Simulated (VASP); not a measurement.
# Be5Au (F-43m) in VASP: a series of runs

The runs below take Be5Au through single point, relaxation of cell and atoms, with LDA.

All numbers are computed with VASP 6.6.1; they aren't measurements. Logs are shortened: lines on timing, memory, paths and dates and some standing lists are left out, and cuts for length are marked.

## (1) The cell of the first run

The structure is cubic, space group F-43m (No. 216). The conventional cell has a = 6.008 Å, b = 6.008 Å, c = 6.008 Å, α = 90.00°, β = 90.00°, γ = 90.00°. Within 2.8 Å of Be (site symmetry 3m) lie 9 Be at 2.12 to 2.49 Å and 3 Au at 2.49 Å. Be (site symmetry -43m) has 12 Be at 2.49 Å and 4 Au at 2.60 Å within 3.3 Å. Within 3.3 Å of Au (site symmetry -43m) lie 16 Be at 2.49 to 2.60 Å.

## (2) Single point, LDA

INCAR reads:

```
SYSTEM = Be5Au
ALGO = Normal ; EDIFF = 1E-6
ENCUT = 600 ; GGA = CA
GGA_COMPAT = .False. ; ISIF = 2
ISMEAR = -1 ; LASPH = .True.
LCHARG = .False. ; LREAL = .False.
LWAVE = .False. ; NBANDS = 20
NELM = 120 ; PREC = Accurate
SIGMA = 0.05
```

KPOINTS reads:

```
k-points
0
Gamma
  5 5 5
  0 0 0
```

POSCAR reads:

```
Be5Au
1.0
    0.0000000000      3.0039800263      3.0039800263
    3.0039800263      0.0000000000      3.0039800263
    3.0039800263      3.0039800263      0.0000000000
Be Au
5 1
Direct
    0.6248587374      0.6248587374      0.6248587374
    0.1254237878      0.6248587374      0.6248587374
    0.6248587374      0.6248587374      0.1254237878
    0.6248587374      0.1254237878      0.6248587374
    0.2500000000      0.2500000000      0.2500000000
    0.0000000000      0.0000000000      0.0000000000
```

Potentials or basis: VASP PAW LDA potentials, release 64 (Be, Au).

Launch:

```sh
> cat potpaw_LDA.64/Be/POTCAR potpaw_LDA.64/Au/POTCAR > POTCAR
> mpirun -np 1 vasp_std > vasp.out
```

OUTCAR:

```text
SYSTEM = Be5Au
   EDIFF = 1E-6
   ENCUT = 600
   GGA = CA
   ISIF = 2
   ISMEAR = -1
   LASPH = .True.
   LREAL = .False.
   NELM = 120
   PREC = Accurate

 ion  position               nearest neighbor table
   1  0.625  0.625  0.625-   2 2.12   3 2.12   4 2.12   2 2.13   4 2.13   3 2.13   6 2.49   6 2.49
                             6 2.49
   2  0.125  0.625  0.625-   1 2.12   3 2.12   4 2.12   4 2.13   3 2.13   1 2.13   6 2.49   6 2.49
                             6 2.49
   3  0.625  0.625  0.125-   1 2.12   2 2.12   4 2.12   4 2.13   2 2.13   1 2.13   6 2.49   6 2.49
                             6 2.49
   4  0.625  0.125  0.625-   1 2.12   2 2.12   3 2.12   2 2.13   3 2.13   1 2.13   6 2.49   6 2.49
                             6 2.49
   5  0.250  0.250  0.250-   6 2.60   6 2.60   6 2.60   6 2.60
   6  0.000  0.000  0.000-   3 2.49   4 2.49   2 2.49   3 2.49   2 2.49   4 2.49   1 2.49   1 2.49
                             1 2.49   3 2.49   2 2.49   4 2.49   5 2.60   5 2.60   5 2.60   5 2.60

  LATTYP: Found a face centered cubic cell.
 ALAT       =     6.0079600526

  Lattice vectors:

 A1 = (   0.0000000000,   3.0039800263,   3.0039800263)
 A2 = (   3.0039800263,   0.0000000000,   3.0039800263)
 A3 = (   3.0039800263,   3.0039800263,   0.0000000000)

Analysis of symmetry for initial positions (statically):
=====================================================================
 Subroutine PRICEL returns:
 Original cell was already a primitive cell.

 Routine SETGRP: Setting up the symmetry group for a
 face centered cubic supercell.

 Subroutine GETGRP returns: Found 24 space group operations
 (whereof 24 operations were pure point group operations)
 out of a pool of 48 trial point group operations.

The static configuration has the point symmetry T_d .

Analysis of symmetry for dynamics (positions and initial velocities):
=====================================================================
 Subroutine PRICEL returns:
 Original cell was already a primitive cell.

 Routine SETGRP: Setting up the symmetry group for a
 face centered cubic supercell.

 Subroutine GETGRP returns: Found 24 space group operations
 (whereof 24 operations were pure point group operations)
 out of a pool of 48 trial point group operations.

The dynamic configuration has the point symmetry T_d .

 Subroutine INISYM returns: Found 24 space group operations
 (whereof 24 operations are pure point group operations),
 and found     1 'primitive' translations

----------------------------------------------------------------------------------------

                                     Primitive cell

  volume of cell :      54.2152

  direct lattice vectors                    reciprocal lattice vectors
     0.000000000  3.003980026  3.003980026    -0.166445847  0.166445847  0.166445847
     3.003980026  0.000000000  3.003980026     0.166445847 -0.166445847  0.166445847
     3.003980026  3.003980026  0.000000000     0.166445847  0.166445847 -0.166445847

  length of vectors
     4.248269294  4.248269294  4.248269294     0.288292664  0.288292664  0.288292664

  position of ions in fractional coordinates (direct lattice)
     0.624858737  0.624858737  0.624858737
     0.125423788  0.624858737  0.624858737
     0.624858737  0.624858737  0.125423788
     0.624858737  0.125423788  0.624858737
     0.250000000  0.250000000  0.250000000
     0.000000000  0.000000000  0.000000000

  ion indices of the primitive-cell ions
   primitive index   ion index
                 1           1
                 2           2
                 3           3
                 4           4
                 5           5
                 6           6

----------------------------------------------------------------------------------------

 KPOINTS: k-points

Automatic generation of k-mesh.
 Grid dimensions read from file:
 generate k-points for:    5    5    5

 Generating k-lattice:

  Cartesian coordinates                     Fractional coordinates (reciprocal lattice)
    -0.033289169  0.033289169  0.033289169     0.200000000  0.000000000  0.000000000
     0.033289169 -0.033289169  0.033289169     0.000000000  0.200000000  0.000000000
     0.033289169  0.033289169 -0.033289169     0.000000000  0.000000000  0.200000000

  Length of vectors
     0.057658533  0.057658533  0.057658533

  Shift w.r.t. Gamma in fractional coordinates (k-lattice)
     0.000000000  0.000000000  0.000000000

 Subroutine IBZKPT returns following result:
 ===========================================

 Found     10 irreducible k-points:

 Following reciprocal coordinates:
            Coordinates               Weight
  0.000000  0.000000  0.000000      1.000000
  0.200000  0.000000  0.000000      8.000000
  0.400000  0.000000  0.000000      8.000000
  0.200000  0.200000  0.000000      6.000000
  0.400000  0.200000  0.000000     24.000000
 -0.400000  0.200000  0.000000     24.000000
 -0.200000  0.200000  0.000000     12.000000
  0.400000  0.400000  0.000000      6.000000
 -0.400000  0.400000  0.000000     12.000000
 -0.400000  0.400000  0.200000     24.000000
   k-points           NKPTS =     10   k-points in BZ     NKDIM =     10   number of bands    NBANDS=     20
   number of dos      NEDOS =    301   number of ions     NIONS =      6
   total plane-waves  NPLWV =  46656
   dimension x,y,z NGX =    36 NGY =   36 NGZ =   36
   dimension x,y,z NGXF=    72 NGYF=   72 NGZF=   72
   ions per type =               5   1
   NGX,Y,Z   is equivalent  to a cutoff of  14.09, 14.09, 14.09 a.u.
   NGXF,Y,Z  is equivalent  to a cutoff of  28.18, 28.18, 28.18 a.u.
 SYSTEM =  Be5Au
   PREC   = accura    normal or accurate (medium, high low for compatibility)
   ISTART =      0    job   : 0-new  1-cont  2-samecut
   ICHARG =      2    charge: 1-file 2-atom 10-const
   ISPIN  =      1    spin polarized calculation?
   LNONCOLLINEAR =      F non collinear calculations
   LSORBIT =      F    spin-orbit coupling
   LASPH  =      T    aspherical Exc in radial PAW
   ENCUT  =  600.0 eV  44.10 Ry    6.64 a.u.   8.48  8.48  8.48*2*pi/ulx,y,z
   NELM   =    120;   NELMIN=  2; NELMDL= -5     # of ELM steps
   EDIFF  = 0.1E-05   stopping-criterion for ELM
   LREAL  =      F    real-space projection
   EDIFFG = 0.1E-04   stopping-criterion for IOM
   NSW    =      0    number of steps for IOM
   IBRION =     -1    ionic relax: 0-MD 1-quasi-New 2-CG
   NFREE  =      0    steps in history (QN), initial steepest desc. (CG)
   ISIF   =      2    stress and relaxation
   ISYM   =      2    0-nonsym 1-usesym 2-fastsym
   POTIM  = 0.5000    time-step for ionic-motion
   TEBEG  =    0.0;   TEEND  =   0.0 temperature during run
   PSTRESS=    0.0 pullay stress
   NELECT =      21.0000    total number of electrons
   NUPDOWN=      -1.0000    fix difference up-down
   EMIN   =  10.00;   EMAX   =-10.00  energy-range for DOS
   EFERMI =   0.00;   METHOD = LEGACY
   ISMEAR =    -1;   SIGMA  =   0.05  broadening in eV -4-tet -1-fermi 0-gaus
   EFERMI_NEDOS =   21; number of points for ismear=-14 and -15
   IALGO  =     38    algorithm
   IMIX   =      4    mixing-type and parameters
     AMIX     =   0.40;   BMIX     =  1.00
     AMIX_MAG =   1.60;   BMIX_MAG =  1.00
  volume/ion in A,a.u.               =       9.04        60.98
  Fermi-wavevector in a.u.,A,eV,Ry     =   1.193368  2.255138 19.376412  1.424126
  Thomas-Fermi vector in A             =   2.329384
   LORBIT       =      0    0 simple, 1 ext, 2 COOP (PROOUT), +10 PAW based schemes
   GGA     = CA    functional components
   LHFCALC =     F    Hartree Fock is set to
   AEXX    =    0.0000 exact exchange contribution
   IVDW    =     0    specifies the selected vdW correction
   LEPSILON=     F    determine dielectric tensor
   LRPA    =     F    only Hartree local field effects (RPA)
 non-spin polarized calculation
  energy-cutoff  :      600.00
  volume of cell :       54.22
 maximum number of plane-waves:      1832
 NGX is ok and might be reduce to    36

 number of electron      21.0000001 magnetization

 Free energy of the ion-electron system (eV)
  ---------------------------------------------------
  ext. energy  EPLUGINS =         0.00000000
  ---------------------------------------------------
  free energy    TOTEN  =       -26.19584457 eV

  energy without entropy =      -26.17771949  energy(sigma->0) =      -26.18678203

 E-fermi :   8.5593     XC(G=0): -11.4980

 val. band max:        8.5144358759   @ k =   0.4000   0.2000   0.0000
 cond. band min:       9.0678221993   @ k =  -0.2000   0.2000   0.0000
 fundamental gap:      0.5533863234
 Fermi energy:         8.5593108553

 k-point     1 :       0.0000    0.0000    0.0000
  band No.  band energies     occupation
      1      -3.1061      2.00000
      2       1.1878      2.00000
      3       1.1878      2.00000
      4       1.1878      2.00000
      5       1.6699      2.00000
      6       1.6699      2.00000
[... 12 lines left out ...]
     19      13.9037      0.00000
     20      15.4117      0.00000

 k-point     2 :       0.2000    0.0000    0.0000
  band No.  band energies     occupation
      1      -2.6789      2.00000
      2       0.9818      2.00000
      3       1.2643      2.00000
      4       1.2643      2.00000
      5       1.7441      2.00000
      6       1.7441      2.00000
[... 12 lines left out ...]
     19      15.5173      0.00000
     20      17.3520      0.00000

 k-point     3 :       0.4000    0.0000    0.0000
  band No.  band energies     occupation
      1      -1.5591      2.00000
      2       0.3833      2.00000
      3       1.2628      2.00000
      4       1.2628      2.00000
      5       2.0819      2.00000
      6       2.0819      2.00000
[... 12 lines left out ...]
     19      16.9585      0.00000
     20      18.3928      0.00000

 k-point     4 :       0.2000    0.2000    0.0000
  band No.  band energies     occupation
      1      -2.5344      2.00000
      2       0.8747      2.00000
      3       1.4240      2.00000
      4       1.4494      2.00000
      5       1.4494      2.00000
      6       1.8177      2.00000
[... 12 lines left out ...]
     19      15.2417      0.00000
     20      18.0493      0.00000

 k-point     5 :       0.4000    0.2000    0.0000
  band No.  band energies     occupation
      1      -1.6054      2.00000
      2       0.6238      2.00000
      3       1.0268      2.00000
      4       1.5282      2.00000
      5       1.9672      2.00000
      6       2.1179      2.00000
[... 12 lines left out ...]
     19      17.3691      0.00000
     20      17.6772      0.00000

 k-point     6 :      -0.4000    0.2000    0.0000
  band No.  band energies     occupation
      1      -0.8120      2.00000
      2       0.1878      2.00000
      3       0.9849      2.00000
      4       1.4516      2.00000
      5       1.9886      2.00000
      6       2.0925      2.00000
[... 12 lines left out ...]
     19      17.4610      0.00000
     20      18.7099      0.00000

 k-point     7 :      -0.2000    0.2000    0.0000
  band No.  band energies     occupation
      1      -1.9922      2.00000
      2       0.8166      2.00000
      3       1.0776      2.00000
      4       1.3641      2.00000
      5       1.7575      2.00000
      6       2.0978      2.00000
[... 12 lines left out ...]
     19      17.4445      0.00000
     20      17.4606      0.00000

 k-point     8 :       0.4000    0.4000    0.0000
  band No.  band energies     occupation
      1      -1.0332      2.00000
      2       0.5573      2.00000
      3       0.8977      2.00000
      4       2.0715      2.00000
      5       2.1217      2.00000
      6       2.1217      2.00000
[... 12 lines left out ...]
     19      16.6631      0.00000
     20      16.9592      0.00000

 k-point     9 :      -0.4000    0.4000    0.0000
  band No.  band energies     occupation
      1      -0.2754      2.00000
      2       0.3733      2.00000
      3       0.8850      2.00000
      4       1.5402      2.00000
      5       1.8791      2.00000
      6       2.2326      2.00000
[... 12 lines left out ...]
     19      17.2795      0.00000
     20      18.1055      0.00000

 k-point    10 :      -0.4000    0.4000    0.2000
  band No.  band energies     occupation
      1      -0.5328      2.00000
      2       0.5396      2.00000
      3       0.6622      2.00000
      4       1.4709      2.00000
      5       2.0386      2.00000
      6       2.1484      2.00000
[... 12 lines left out ...]
     19      17.0486      0.00000
     20      18.2817      0.00000

------------------------ aborting loop because EDIFF is reached ----------------------------------------

  FORCE on cell =-STRESS in cart. coord.  units (eV):
  Direction    XX          YY          ZZ          XY          YZ          ZX
  --------------------------------------------------------------------------------------
  -------------------------------------------------------------------------------------
  Total        0.2252466      0.2252466      0.2252466      0.0000000      0.0000000      0.0000000
  in kB        6.6565272      6.6565272      6.6565272      0.0000000      0.0000000      0.0000000
  external PRESSURE =       6.6565272 kB  Pullay stress =       0.0000000 kB

 VOLUME and BASIS-vectors are now :
 -----------------------------------------------------------------------------
  energy-cutoff  :      600.00
  volume of cell :       54.22
      direct lattice vectors                 reciprocal lattice vectors
     0.000000000  3.003980026  3.003980026    -0.166445847  0.166445847  0.166445847
     3.003980026  0.000000000  3.003980026     0.166445847 -0.166445847  0.166445847
     3.003980026  3.003980026  0.000000000     0.166445847  0.166445847 -0.166445847

 POSITION                                       TOTAL-FORCE (eV/Angst)
 -----------------------------------------------------------------------------------
      3.75413      3.75413      3.75413        -0.004104     -0.004104     -0.004104
      3.75413      2.25383      2.25383        -0.004104      0.004104      0.004104
      2.25383      2.25383      3.75413         0.004104      0.004104     -0.004104
      2.25383      3.75413      2.25383         0.004104     -0.004104      0.004104
      1.50199      1.50199      1.50199         0.000000      0.000000      0.000000
      0.00000      0.00000      0.00000         0.000000      0.000000      0.000000
 -----------------------------------------------------------------------------------
    total drift:                               -0.000000     -0.000000     -0.000000

  FREE ENERGIE OF THE ION-ELECTRON SYSTEM (eV)
  ---------------------------------------------------
  free  energy   TOTEN  =       -26.1958445749 eV

  energy  without entropy=      -26.1777194893  energy(sigma->0) =      -26.18678203
```

Run time: 29 s. Hardware: 1 thread of Intel Xeon 8481C, shared host; peak memory 0.17 GiB.

Results:

```yaml
Free_energy: -26.1958 eV
Pressure: 0.7 GPa
Largest_force: 0.007 eV/Å
Band_gap_on_the_k_mesh: zero (an odd number of electrons rules out a gap without spin polarisation)
```

Forces in eV/Å, atoms in the order of the input:
```
Be  -0.004 -0.004 -0.004
Be  -0.004  0.004  0.004
Be   0.004  0.004 -0.004
Be   0.004 -0.004  0.004
Be   0.000  0.000  0.000
Au   0.000  0.000  0.000
```

Caveat: the k points lie up to 0.36 Å⁻¹ apart, too coarse for converged energies and pressures of a metal; spin-orbit coupling is left out, which moves the levels of the heavy elements.

(Part 1 of 2 ends here.)

The gap in the log of VASP goes by the Fermi energy; the results here count the filled bands.